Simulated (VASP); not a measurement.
# CeZnB2 (Cmcm) in VASP: single point with PBE

Aim: the single point of CeZnB2 with PBE.

Program: VASP 6.6.1. These are calculated values, not measurements. Logs are shortened: lines on timing, memory, paths and dates and some standing lists are left out, and cuts for length are marked.

### 1 The cell of the first run

It takes space group Cmcm (No. 63, orthorhombic). Conventional cell: a = 3.828 Å, b = 16.315 Å, c = 3.756 Å, α = 90.00°, β = 90.00°, γ = 90.00°. B (site symmetry m2m) has 3 B at 2.20 to 2.29 Å and 6 Ce at 2.89 to 2.93 Å within 3.0 Å. B (site symmetry m2m) has 4 Zn at 2.25 to 2.26 Å and 1 B at 2.29 Å and 4 Ce at 2.94 Å within 3.0 Å. Ce (site symmetry m2m) has 11 B at 2.89 to 3.64 Å and 4 Zn at 3.06 to 3.10 Å and 6 Ce at 3.76 to 3.83 Å within 3.9 Å. Within 3.2 Å of Zn (site symmetry m2m) lie 4 B at 2.25 to 2.26 Å and 4 Zn at 2.68 Å and 4 Ce at 3.06 to 3.10 Å.

### 2 Single point, PBE

Input file POSCAR:

```
CeZnB2
1.0
    3.8279310000      0.0000000000      0.0000000000
    1.9139650000     -8.1574650000      0.0000000000
    0.0000000000      0.0000000000     -3.7563800000
B Ce Zn
4 2 2
Direct
    0.4650000000      0.0700000000      0.7500000000
    0.5350000000      0.9300000000      0.2500000000
    0.3246000000      0.3508000000      0.7500000000
    0.6754000000      0.6492000000      0.2500000000
    0.1013000000      0.7974000000      0.7500000000
    0.8987000000      0.2026000000      0.2500000000
    0.7510000000      0.4980000000      0.7500000000
    0.2490000000      0.5020000000      0.2500000000
```

Input file INCAR.step1:

```
SYSTEM = CeZnB2
PREC = Accurate ; ENCUT = 420
EDIFF = 1E-6 ; ISMEAR = -1
SIGMA = 0.1 ; LREAL = .FALSE.
LASPH = .TRUE. ; NELM = 200
ALGO = Normal ; ISIF = 2
LWAVE = .FALSE. ; LCHARG = .TRUE.
LMAXMIX = 6 ; GGA = PE
NBANDS = 40 ; GGA_COMPAT = .FALSE.
NEDOS = 2001 ; LORBIT = 11
```

Input file KPOINTS.step1:

```
regular mesh
0
G
  5 5 5
  0 0 0
```

Input file INCAR.step2:

```
SYSTEM = CeZnB2
PREC = Accurate ; ENCUT = 420
EDIFF = 1E-6 ; ISMEAR = -5
SIGMA = 0.1 ; LREAL = .FALSE.
LASPH = .TRUE. ; NELM = 200
ALGO = Normal ; ISIF = 2
LWAVE = .FALSE. ; LCHARG = .FALSE.
LMAXMIX = 6 ; GGA = PE
LORBIT = 10 ; NBANDS = 40
NEDOS = 2001 ; ICHARG = 11
GGA_COMPAT = .FALSE.
```

Input file KPOINTS.step2:

```
regular mesh
0
G
  8 8 8
  0 0 0
```

Potentials or basis: VASP PAW PBE potentials, release 64 (B, Ce, Zn).

Run with:

```sh
cat potpaw_PBE.64/B/POTCAR potpaw_PBE.64/Ce/POTCAR potpaw_PBE.64/Zn/POTCAR > POTCAR
cp INCAR.step1 INCAR
cp KPOINTS.step1 KPOINTS
mpirun -np 1 vasp_std > vasp.out
cp INCAR.step2 INCAR
cp KPOINTS.step2 KPOINTS
mpirun -np 1 vasp_std > vasp.out
```

OUTCAR:

```text
SYSTEM = CeZnB2
   PREC = Accurate
   ENCUT = 420
   EDIFF = 1E-6
   ISMEAR = -5
   LREAL = .FALSE.
   LASPH = .TRUE.
   NELM = 200
   ISIF = 2
   GGA = PE
   LORBIT = 10
   ICHARG = 11

 ion  position               nearest neighbor table
   1  0.465  0.070  0.750-
   2  0.535  0.930  0.250-
   3  0.325  0.351  0.750-   8 2.25   8 2.25   7 2.26   7 2.26
   4  0.675  0.649  0.250-   7 2.25   7 2.25   8 2.26   8 2.26
   5  0.101  0.797  0.750-   8 3.06   8 3.06   7 3.10   7 3.10
   6  0.899  0.203  0.250-   7 3.06   7 3.06   8 3.10   8 3.10
   7  0.751  0.498  0.750-   4 2.25   4 2.25   3 2.26   3 2.26   8 2.68   8 2.68   8 2.68   8 2.68
                             6 3.06   6 3.06   5 3.10   5 3.10
   8  0.249  0.502  0.250-   3 2.25   3 2.25   4 2.26   4 2.26   7 2.68   7 2.68   7 2.68   7 2.68
                             5 3.06   5 3.06   6 3.10   6 3.10

  LATTYP: Found a base centered orthorhombic cell.
 ALAT       =     3.8279310000
 B/A-ratio  =     4.2620752568
 C/A-ratio  =     0.9813081793

  Lattice vectors:

 A1 = (   1.9139660000,   8.1574650000,   0.0000000000)
 A2 = (   1.9139650000,  -8.1574650000,   0.0000000000)
 A3 = (   0.0000000000,   0.0000000000,  -3.7563800000)

Analysis of symmetry for initial positions (statically):
=====================================================================
 Subroutine PRICEL returns:
 Original cell was already a primitive cell.

 Routine SETGRP: Setting up the symmetry group for a
 base centered orthorhombic supercell.

 Subroutine GETGRP returns: Found  8 space group operations
 (whereof  4 operations were pure point group operations)
 out of a pool of  8 trial point group operations.

The static configuration has the point symmetry C_2h.
 The point group associated with its full space group is D_2h.

Analysis of symmetry for dynamics (positions and initial velocities):
=====================================================================
 Subroutine PRICEL returns:
 Original cell was already a primitive cell.

 Routine SETGRP: Setting up the symmetry group for a
 base centered orthorhombic supercell.

 Subroutine GETGRP returns: Found  8 space group operations
 (whereof  4 operations were pure point group operations)
 out of a pool of  8 trial point group operations.

The dynamic configuration has the point symmetry C_2h.
 The point group associated with its full space group is D_2h.

 Subroutine INISYM returns: Found  8 space group operations
 (whereof  4 operations are pure point group operations),
 and found     1 'primitive' translations

----------------------------------------------------------------------------------------

                                     Primitive cell

  volume of cell :     117.2975

  direct lattice vectors                    reciprocal lattice vectors
     3.827931000  0.000000000  0.000000000     0.261237729  0.061293535  0.000000000
     1.913965000 -8.157465000  0.000000000     0.000000000 -0.122587103  0.000000000
     0.000000000  0.000000000 -3.756380000     0.000000000  0.000000000 -0.266213748

  length of vectors
     3.827931000  8.378991422  3.756380000     0.268331974  0.122587103  0.266213748

  position of ions in fractional coordinates (direct lattice)
     0.465000000  0.070000000  0.750000000
     0.535000000  0.930000000  0.250000000
     0.324600000  0.350800000  0.750000000
     0.675400000  0.649200000  0.250000000
     0.101300000  0.797400000  0.750000000
     0.898700000  0.202600000  0.250000000
     0.751000000  0.498000000  0.750000000
     0.249000000  0.502000000  0.250000000

  ion indices of the primitive-cell ions
   primitive index   ion index
                 1           1
                 2           2
                 3           3
                 4           4
                 5           5
                 6           6
                 7           7
                 8           8

----------------------------------------------------------------------------------------

 KPOINTS: regular mesh

Automatic generation of k-mesh.
 Grid dimensions read from file:
 generate k-points for:    8    8    8

 Generating k-lattice:

  Cartesian coordinates                     Fractional coordinates (reciprocal lattice)
     0.032654716  0.007661692  0.000000000     0.125000000  0.000000000  0.000000000
     0.000000000 -0.015323388  0.000000000     0.000000000  0.125000000  0.000000000
     0.000000000  0.000000000 -0.033276719     0.000000000  0.000000000  0.125000000

  Length of vectors
     0.033541497  0.015323388  0.033276719

  Shift w.r.t. Gamma in fractional coordinates (k-lattice)
     0.000000000  0.000000000  0.000000000

 TETIRR: Found   1312 inequivalent tetrahedra from     3072

 Subroutine IBZKPT returns following result:
 ===========================================

 Found    105 irreducible k-points:

 Following reciprocal coordinates:
            Coordinates               Weight
  0.000000  0.000000  0.000000      1.000000
  0.125000  0.000000  0.000000      4.000000
  0.250000  0.000000  0.000000      4.000000
  0.375000  0.000000  0.000000      4.000000
  0.500000  0.000000  0.000000      2.000000
  0.000000  0.125000  0.000000      2.000000
[... 16 lines left out ...]
  0.125000  0.000000  0.125000      8.000000
  0.250000  0.000000  0.125000      8.000000
 [... further k-points ...]
   k-points           NKPTS =    105   k-points in BZ     NKDIM =    105   number of bands    NBANDS=     40
   number of dos      NEDOS =   2001   number of ions     NIONS =      8
   total plane-waves  NPLWV =  43904
   dimension x,y,z NGX =    28 NGY =   56 NGZ =   28
   dimension x,y,z NGXF=    56 NGYF=  112 NGZF=   56
   ions per type =               4   2   2
   NGX,Y,Z   is equivalent  to a cutoff of  12.16, 11.11, 12.39 a.u.
   NGXF,Y,Z  is equivalent  to a cutoff of  24.32, 22.22, 24.78 a.u.
 SYSTEM =  CeZnB2
   PREC   = accura    normal or accurate (medium, high low for compatibility)
   ISTART =      0    job   : 0-new  1-cont  2-samecut
   ICHARG =     11    charge: 1-file 2-atom 10-const
   ISPIN  =      1    spin polarized calculation?
   LNONCOLLINEAR =      F non collinear calculations
   LSORBIT =      F    spin-orbit coupling
   LASPH  =      T    aspherical Exc in radial PAW
   ENCUT  =  420.0 eV  30.87 Ry    5.56 a.u.   6.40 14.00  6.28*2*pi/ulx,y,z
   NELM   =    200;   NELMIN=  2; NELMDL=  0     # of ELM steps
   EDIFF  = 0.1E-05   stopping-criterion for ELM
   LREAL  =      F    real-space projection
   EDIFFG = 0.1E-04   stopping-criterion for IOM
   NSW    =      0    number of steps for IOM
   IBRION =     -1    ionic relax: 0-MD 1-quasi-New 2-CG
   NFREE  =      0    steps in history (QN), initial steepest desc. (CG)
   ISIF   =      2    stress and relaxation
   ISYM   =      2    0-nonsym 1-usesym 2-fastsym
   POTIM  = 0.5000    time-step for ionic-motion
   TEBEG  =    0.0;   TEEND  =   0.0 temperature during run
   PSTRESS=    0.0 pullay stress
   NELECT =      60.0000    total number of electrons
   NUPDOWN=      -1.0000    fix difference up-down
   EMIN   =  10.00;   EMAX   =-10.00  energy-range for DOS
   EFERMI =   0.00;   METHOD = LEGACY
   ISMEAR =    -5;   SIGMA  =   0.10  broadening in eV -4-tet -1-fermi 0-gaus
   EFERMI_NEDOS =   21; number of points for ismear=-14 and -15
   IALGO  =     38    algorithm
   IMIX   =      4    mixing-type and parameters
     AMIX     =   0.40;   BMIX     =  1.00
     AMIX_MAG =   1.60;   BMIX_MAG =  1.00
  volume/ion in A,a.u.               =      14.66        98.95
  Fermi-wavevector in a.u.,A,eV,Ry     =   1.309269  2.474160 23.322916  1.714186
  Thomas-Fermi vector in A             =   2.439880
   LORBIT       =     10    0 simple, 1 ext, 2 COOP (PROOUT), +10 PAW based schemes
   GGA     = PE    functional components
   LHFCALC =     F    Hartree Fock is set to
   AEXX    =    0.0000 exact exchange contribution
   IVDW    =     0    specifies the selected vdW correction
   LEPSILON=     F    determine dielectric tensor
   LRPA    =     F    only Hartree local field effects (RPA)
 non-spin polarized calculation
 Fermi weights with tetrahedron method with Bloechl corrections
  energy-cutoff  :      420.00
  volume of cell :      117.30
 maximum number of plane-waves:      2316
 NGX is ok and might be reduce to    28

 number of electron      60.0000052 magnetization

 Free energy of the ion-electron system (eV)
  ---------------------------------------------------
  ext. energy  EPLUGINS =         0.00000000
  ---------------------------------------------------
  free energy    TOTEN  =       -40.86276854 eV

  energy without entropy =      -40.86276854  energy(sigma->0) =      -40.86276854

 E-fermi :   6.2323     XC(G=0): -11.3991

 val. band max:        6.2929281251   @ k =   0.0000   0.0000   0.2500
 cond. band min:       6.2208962349   @ k =   0.0000   0.2500   0.5000
 fundamental gap:     -0.0720318901
 Fermi energy:         6.2322733450

 k-point     1 :       0.0000    0.0000    0.0000
  band No.  band energies     occupation
      1     -28.1082      2.00000
      2     -28.0645      2.00000
      3     -11.3250      2.00000
      4     -10.7902      2.00000
      5     -10.6807      2.00000
      6     -10.6018      2.00000
[... 32 lines left out ...]
     39       6.7530      0.00000
     40       6.7828      0.00000

 k-point     2 :       0.1250    0.0000    0.0000
  band No.  band energies     occupation
      1     -28.1021      2.00000
      2     -28.0584      2.00000
      3     -11.2986      2.00000
      4     -10.7989      2.00000
      5     -10.7824      2.00000
      6     -10.7035      2.00000
[... 939 lines left out ...]
  band No.  band energies     occupation
      1     -28.0776      2.00000
      2     -28.0380      2.00000
      3     -11.2048      2.00000
      4     -11.0401      2.00000
      5     -10.9263      2.00000
      6     -10.7887      2.00000
[... 32 lines left out ...]
     39       6.7683      0.00000
     40       6.8231      0.00000

 [... further k-points ...]
[... 5 lines left out ...]
  --------------------------------------------------------------------------------------
  -------------------------------------------------------------------------------------
  Total       -7.0763148    -16.4542101    -11.7361257     -0.0000010     -0.0000000      0.0000000
  in kB      -96.6560156   -224.7495244   -160.3047886     -0.0000138     -0.0000000      0.0000000
  external PRESSURE =    -160.5701095 kB  Pullay stress =       0.0000000 kB

 VOLUME and BASIS-vectors are now :
 -----------------------------------------------------------------------------
  energy-cutoff  :      420.00
  volume of cell :      117.30
      direct lattice vectors                 reciprocal lattice vectors
     3.827931000  0.000000000  0.000000000     0.261237729  0.061293535  0.000000000
     1.913965000 -8.157465000  0.000000000     0.000000000 -0.122587103  0.000000000
     0.000000000  0.000000000 -3.756380000     0.000000000  0.000000000 -0.266213748

 POSITION                                       TOTAL-FORCE (eV/Angst)
 -----------------------------------------------------------------------------------
      1.91397     -0.57102     -2.81729         0.000000      0.481157     -0.000000
      3.82793     -7.58644     -0.93910        -0.000000     -0.481157     -0.000000
      1.91397     -2.86164     -2.81729         0.000000      1.840015     -0.000000
      3.82793     -5.29583     -0.93910        -0.000000     -1.840015     -0.000000
      1.91397     -6.50476     -2.81729        -0.000000     -1.095709     -0.000000
      3.82793     -1.65270     -0.93910         0.000000      1.095709     -0.000000
      3.82793     -4.06242     -2.81729        -0.000000     -0.119468     -0.000000
      1.91397     -4.09505     -0.93910         0.000000      0.119468      0.000000
 -----------------------------------------------------------------------------------
    total drift:                                0.000000      0.000000     -0.000000

  FREE ENERGIE OF THE ION-ELECTRON SYSTEM (eV)
  ---------------------------------------------------
  free  energy   TOTEN  =       -40.8627685365 eV

  energy  without entropy=      -40.8627685365  energy(sigma->0) =      -40.86276854

 total charge

# of ion       s       p       d       f       tot
--------------------------------------------------
    1        0.653   0.902   0.000   0.000   1.554
    2        0.653   0.902   0.000   0.000   1.554
    3        0.659   0.992   0.000   0.000   1.650
    4        0.659   0.992   0.000   0.000   1.650
    5        2.013   5.739   0.925   0.856   9.533
    6        2.013   5.739   0.925   0.856   9.533
    7        0.613   0.666   9.719   0.000  10.998
    8        0.613   0.666   9.719   0.000  10.998
--------------------------------------------------
tot          7.873  16.596  21.289   1.713  47.472
```

It took 11 min on 1 thread of Intel Xeon 8481C, shared host; peak memory 0.46 GiB.

Results:

```yaml
Valence_electrons_inside_the_program's_atomic_spheres: B 1.55, 1.65 (each value once); Ce 9.53; Zn 11.00
```

Caveat: spin-orbit coupling is left out, which moves the levels of the heavy elements; semilocal functionals describe open f shells poorly, which spoils levels, moments and volumes.
